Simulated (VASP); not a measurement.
Runs of VASP 6.6.1 on CoSi2. The structure is that of space group Fm-3m (No. 225), or close to it. The cells are those of the table. 

```tsv
spin	cell	gap on the mesh (eV)	pressure (GPa)
off	a = 3.363 Å, angles 60.0°, 3 atoms	none	140.7
collinear, ferromagnetic start	a = 3.456 Å, angles 60.0°, 3 atoms	none	90.9
off	a = 4.025 Å, angles 60.0°, 3 atoms	none	-20.1
off	a = 3.933 Å, angles 60.0°, 3 atoms	none	(a)
```

Alike in all rows: task single point; level PBE; potentials or basis VASP PAW PBE potentials, release 64 (Co, Si); k mesh 11 × 11 × 11; cutoff (eV) 600; smearing fermi-dirac 0.05 eV.

Fill in the values left out.

(a) -15.2.

Caveats: an odd number of electrons without spin polarisation forces a metal (at least some runs); a magnetic or distorted state may lie lower (at least some runs); the cell stands under pressure (at least some runs); the cell stands under tension (at least some runs).

A gap of «none» marks levels without a gap at the run's occupations.

Time and hardware: 4 timed runs behind this (PBE single point; inputs of 3 atoms) took 28 s to 2 min of wall time each, on one MPI rank of Intel Xeon 8481C. Launch command: `mpirun -np 1 vasp_std > vasp.out`. The hosts were shared with other jobs, which can slow a run.
